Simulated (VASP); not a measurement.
Input of a VASP 6.6.1 run:

INCAR

```
SYSTEM = AgI
GGA = RP
ISMEAR = 0
SIGMA = 0.03
LWAVE = .FALSE.
LCHARG = .FALSE.
ISIF = 0
PREC = Accurate
LASPH = .TRUE.
LREAL = .FALSE.
ALGO = Normal
EDIFF = 1E-6
NELM = 120
GGA_COMPAT = .FALSE.
ENCUT = 560
EFERMI = MIDGAP
NBANDS = 29
```

Contents of KPOINTS:

```
k-points
0
Gamma
  1 1 1
```

File POSCAR:

```
AgI
1.0
    9.0000000000      0.0000000000      0.0000000000
    0.0000000000      9.0000000000      0.0000000000
    0.0000000000      0.0000000000     12.0000000000
Ag I
1 1
Direct
    0.5014444400      0.5023333300      0.3968074600
    0.5014444400      0.5023333300      0.6155258800
```

Potentials or basis: VASP PAW PBE potentials, release 64 (Ag, I).

Command:

```bash
$ cat potpaw_PBE.64/Ag/POTCAR potpaw_PBE.64/I/POTCAR > POTCAR
$ mpirun -np 1 vasp_gam > vasp.out
```

**Question.** Predict the largest force.

**Answer.** 0.257 eV/Å.

**Question.** Predict the gap between the frontier levels.

**Answer.** 1.83 eV.

Forces on the atoms (eV/Å):
```
Ag   0.000  0.000  0.257
I    0.000  0.000 -0.257
```

Caveat: the cell differs from its parent crystal (last atom moved by 0.08 Å along z); the PAW data sets were made with another functional, which shifts forces and pressure a little; spin-orbit coupling is left out, which moves the levels of the heavy elements.

Run time: the RPBE single point behind this (2 atoms in its input) took 88 s of wall time on one MPI rank of Intel Xeon Platinum 8259CL (Skylake/Cascade Lake). The host was shared with other jobs.
